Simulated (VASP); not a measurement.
# C in VASP: single point with PBEsol+D3(BJ)

Aim: the single point of C with PBEsol+D3(BJ).

All numbers are computed with VASP 6.6.1; they aren't measurements. Logs are shortened: lines on timing, memory, paths and dates and some standing lists are left out, and cuts for length are marked.

## 1. The cell of the first run

The cell holds a slab with vacuum, 14 atoms: a = 6.504 Å, b = 6.504 Å, c = 21.930 Å, α = 90.00°, β = 90.00°, γ = 120.00°.

## 2. Single point, PBEsol+D3(BJ)

INCAR

```
PREC = Accurate
ENCUT = 520
EDIFF = 1E-6
ISMEAR = 0
SIGMA = 0.04
LREAL = False
LASPH = True
NELM = 120
ALGO = Normal
ISIF = 2
LWAVE = False
LCHARG = True
LDIPOL = True
IDIPOL = 3
DIPOL = 0.5 0.5 0.642
GGA = PS
IVDW = 12
LELF = True
LVHAR = True
LVACPOTAV = True
NBANDS = 41
GGA_COMPAT = False
NELMDL = -8
```

KPOINTS

```
regular mesh
0
Gamma
  6 6 1
```

POSCAR

```
C
1.0
    6.1459256273      2.1290110892      0.0000000000
   -4.9167405018      4.2580221784      0.0000000000
    0.0000000000      0.0000000000     21.9298154910
C
14
Direct
    0.0490013448      0.3102713381      0.6468369558
    0.1897286619      0.7387300067      0.6468369558
    0.3333333333      0.1666666667      0.6365150328
    0.4756182501      0.5961024260      0.6380749752
    0.6204841760      0.0243817499      0.6380749752
    0.7612699933      0.4509986552      0.6468369558
    0.9038975740      0.8795158240      0.6380749752
    0.0951372560      0.1207992635      0.6395018026
    0.2371118978      0.5475271389      0.6443227328
    0.3792007365      0.9743379925      0.6395018026
    0.5256620075      0.4048627440      0.6395018026
    0.6666666667      0.8333333333      0.6425442270
    0.8104152411      0.2628881022      0.6443227328
    0.9524728611      0.6895847589      0.6443227328
```

Potentials or basis: VASP PAW PBE potentials, release 64 (C).

Launch:

```
$ cat potpaw_PBE.64/C/POTCAR > POTCAR
$ mpirun -np 1 vasp_std > vasp.out
```

OUTCAR:

```text
PREC = Accurate
   ENCUT = 520
   EDIFF = 1E-6
   ISMEAR = 0
   LREAL = False
   LASPH = True
   NELM = 120
   ISIF = 2
   GGA = PS
   IVDW = 12
   NELMDL = -8
 IVDW          = 12

 ion  position               nearest neighbor table
   1  0.049  0.310  0.647-   9 1.41   8 1.42  13 1.42
   2  0.190  0.739  0.647-  14 1.41  10 1.42   9 1.42
   3  0.333  0.167  0.637-   8 1.43  11 1.43  10 1.43
   4  0.476  0.596  0.638-  12 1.42   9 1.43  11 1.43
   5  0.620  0.024  0.638-  12 1.42  13 1.43  10 1.43
   6  0.761  0.451  0.647-  13 1.41  11 1.42  14 1.42
   7  0.904  0.880  0.638-  12 1.42  14 1.43   8 1.43
   8  0.095  0.121  0.640-   1 1.42   3 1.43   7 1.43
   9  0.237  0.548  0.644-   1 1.41   2 1.42   4 1.43
  10  0.379  0.974  0.640-   2 1.42   3 1.43   5 1.43
  11  0.526  0.405  0.640-   6 1.42   3 1.43   4 1.43
  12  0.667  0.833  0.643-   5 1.42   4 1.42   7 1.42
  13  0.810  0.263  0.644-   6 1.41   1 1.42   5 1.43
  14  0.952  0.690  0.644-   2 1.41   6 1.42   7 1.43

  LATTYP: Found a hexagonal cell.
 ALAT       =     6.5042363145
 C/A-ratio  =     3.3716203457

  Lattice vectors:

 A1 = (   6.1459256273,   2.1290110892,   0.0000000000)
 A2 = (  -4.9167405018,   4.2580221784,   0.0000000000)
 A3 = (   0.0000000000,   0.0000000000,  21.9298154910)

Analysis of symmetry for initial positions (statically):
=====================================================================
 Subroutine PRICEL returns:
 Original cell was already a primitive cell.

 Routine SETGRP: Setting up the symmetry group for a
 hexagonal supercell.

 Subroutine GETGRP returns: Found  3 space group operations
 (whereof  1 operations were pure point group operations)
 out of a pool of 24 trial point group operations.

The static configuration has the point symmetry C_1 .
 The point group associated with its full space group is C_3 .

Analysis of symmetry for dynamics (positions and initial velocities):
=====================================================================
 Subroutine PRICEL returns:
 Original cell was already a primitive cell.

 Routine SETGRP: Setting up the symmetry group for a
 hexagonal supercell.

 Subroutine GETGRP returns: Found  3 space group operations
 (whereof  1 operations were pure point group operations)
 out of a pool of 24 trial point group operations.

The dynamic configuration has the point symmetry C_1 .
 The point group associated with its full space group is C_3 .

 Subroutine INISYM returns: Found  3 space group operations
[... 124 lines left out ...]
     AMIX_MAG =   1.60;   BMIX_MAG =  1.00
  volume/ion in A,a.u.               =      57.39       387.28
  Fermi-wavevector in a.u.,A,eV,Ry     =   0.673728  1.273162  6.175817  0.453910
  Thomas-Fermi vector in A             =   1.750235
   LORBIT       =      0    0 simple, 1 ext, 2 COOP (PROOUT), +10 PAW based schemes
   GGA     = PS    functional components
   LHFCALC =     F    Hartree Fock is set to
   AEXX    =    0.0000 exact exchange contribution
   IVDW    =    12    specifies the selected vdW correction
   LEPSILON=     F    determine dielectric tensor
   LRPA    =     F    only Hartree local field effects (RPA)
 non-spin polarized calculation
 Gauss-broadening in eV      SIGMA  =   0.04
  energy-cutoff  :      520.00
  volume of cell :      803.45
 maximum number of plane-waves:     21660
   NGX = 25   NGY = 25   NGZ = 81

 dipolmoment           0.000000      0.000000      0.000499 electrons x Angstroem

 number of electron      56.0000001 magnetization

 dipolmoment           0.000000      0.000000     -0.000833 electrons x Angstroem

 Free energy of the ion-electron system (eV)
  ---------------------------------------------------
  ext. energy  EPLUGINS =         0.00000000
  ---------------------------------------------------
  free energy    TOTEN  =      -134.58397742 eV

  energy without entropy =     -134.58216778  energy(sigma->0) =     -134.58307260

 E-fermi :  -2.9502     XC(G=0):  -1.9708

 val. band max:       -2.9729959672   @ k =   0.3333   0.3333   0.0000
 cond. band min:      -2.9273075099   @ k =   0.3333   0.3333   0.0000
 fundamental gap:      0.0456884572
 Fermi energy:        -2.9501517386

 k-point     1 :       0.0000    0.0000    0.0000
  band No.  band energies     occupation
      1     -22.4616      2.00000
      2     -19.1954      2.00000
      3     -19.1784      2.00000
      4     -19.1784      2.00000
      5     -19.1148      2.00000
      6     -19.0741      2.00000
[... 333 lines left out ...]
     39       3.0928      0.00000
     40       3.0940      0.00000
 [bands above 40 left out]

------------------------ aborting loop because EDIFF is reached ----------------------------------------

 Edisp (eV)   -0.68858

 E8    (eV) :    -0.3543

  FORCE on cell =-STRESS in cart. coord.  units (eV):
  Direction    XX          YY          ZZ          XY          YZ          ZX
  --------------------------------------------------------------------------------------
  -------------------------------------------------------------------------------------
  Total      -0.28841    -0.28841    -0.78472    -0.00000    -0.00000     0.00000
  in kB      -0.57514    -0.57514    -1.56483    -0.00000    -0.00000     0.00000
  external pressure =       -0.91 kB  Pullay stress =        0.00 kB

 VOLUME and BASIS-vectors are now :
 -----------------------------------------------------------------------------
  energy-cutoff  :      520.00
  volume of cell :      803.45
      direct lattice vectors                 reciprocal lattice vectors
     6.145925627  2.129011089  0.000000000     0.116221015  0.134200469  0.000000000
    -4.916740502  4.258022178  0.000000000    -0.058110507  0.167750586  0.000000000
     0.000000000  0.000000000 21.929815491     0.000000000  0.000000000  0.045600019

 POSITION                                       TOTAL-FORCE (eV/Angst)
 -----------------------------------------------------------------------------------
     -1.22437      1.42547     14.18502        -0.272286     -0.305186     -1.045294
     -2.46609      3.54946     14.18502         0.400441     -0.083213     -1.045294
      1.22919      1.41934     13.95866        -0.000000      0.000000      0.640507
     -0.00777      3.55081     13.99287         0.350550     -0.284534      1.210536
      3.69357      1.42484     13.99287        -0.421688     -0.161318      1.210536
      2.46127      3.54111     14.18502        -0.128156      0.388399     -1.045294
      1.23094      5.66941     13.99287         0.071139      0.445852      1.210536
     -0.00923      0.71691     14.02416         0.513492     -0.454713     -0.024743
     -1.23478      2.83620     14.12988         0.314983      0.435957      0.185852
     -2.46003      4.95608     14.02416         0.137047      0.672053     -0.024743
      1.24007      2.84305     14.02416        -0.650539     -0.217340     -0.024743
      0.00000      4.96769     14.09088        -0.000000      0.000000     -1.619559
      3.68820      2.84477     14.12988         0.220059     -0.490762      0.185852
      2.46332      4.96409     14.12988        -0.535041      0.054804      0.185852
 -----------------------------------------------------------------------------------
    total drift:                               -0.000001      0.000001      0.000181

  FREE ENERGIE OF THE ION-ELECTRON SYSTEM (eV)
  ---------------------------------------------------
  free  energy   TOTEN  =      -135.2725610073 eV

  energy  without entropy=     -135.2707513668  energy(sigma->0) =     -135.27165619

 vacuum level on the upper side and lower side of the slab         1.379         1.384
```

OSZICAR:

```text
N       E                     dE             d eps       ncg     rms          rms(c)
DAV:   1     0.489878374757E+03    0.48988E+03   -0.20054E+04   752   0.982E+02
DAV:   2    -0.448702755238E+02   -0.53475E+03   -0.50876E+03  1029   0.229E+02
DAV:   3    -0.140514114508E+03   -0.95644E+02   -0.95374E+02   813   0.107E+02
DAV:   4    -0.143385332307E+03   -0.28712E+01   -0.28630E+01   790   0.243E+01
[... 16 lines left out ...]
DAV:  21    -0.134583952115E+03   -0.76667E-04   -0.25890E-06   664   0.504E-03    0.874E-04
DAV:  22    -0.134583970804E+03   -0.18689E-04   -0.23997E-07   534   0.193E-03    0.348E-04
DAV:  23    -0.134583975081E+03   -0.42773E-05   -0.37396E-08   532   0.805E-04    0.117E-04
DAV:  24    -0.134583977085E+03   -0.20031E-05   -0.21809E-08   496   0.510E-04    0.645E-05
DAV:  25    -0.134583977421E+03   -0.33615E-06   -0.41268E-09   520   0.261E-04
   1 F= -.13527256E+03 E0= -.13527166E+03  d E =-.180964E-02
```

stdout:

```text
POSCAR found type information on POSCAR C
 POSCAR found :  1 types and      14 ions
 scaLAPACK will be used
 -----------------------------------------------------------------------------
[... 23 lines left out ...]
|     Did not find any points to average over, which means that no vacuum     |
|     field-free region was found. Please increase the size of  your cell     |
|     in the dimension of the dipole correction to obtain accurate            |
|     workfunction values.                                                    |
|                                                                             |
 -----------------------------------------------------------------------------
```

Wall time 11 min (1 thread of Oxide Virtual Turin-like, shared host); peak memory 0.76 GiB.

Results:

```
Free energy                : -135.2726 eV
Largest force              : 1.620 eV/Å
Dispersion energy per atom : -0.049 eV
```

Forces on the atoms (eV/Å):
```
C   -0.272 -0.305 -1.045
C    0.400 -0.083 -1.045
C    0.000  0.000  0.641
C    0.351 -0.285  1.211
C   -0.422 -0.161  1.211
C   -0.128  0.388 -1.045
C    0.071  0.446  1.211
C    0.513 -0.455 -0.025
C    0.315  0.436  0.186
C    0.137  0.672 -0.025
C   -0.651 -0.217 -0.025
C    0.000  0.000 -1.620
C    0.220 -0.491  0.186
C   -0.535  0.055  0.186
```

Caveat: the PAW data sets were made with another functional, which shifts forces and pressure a little.
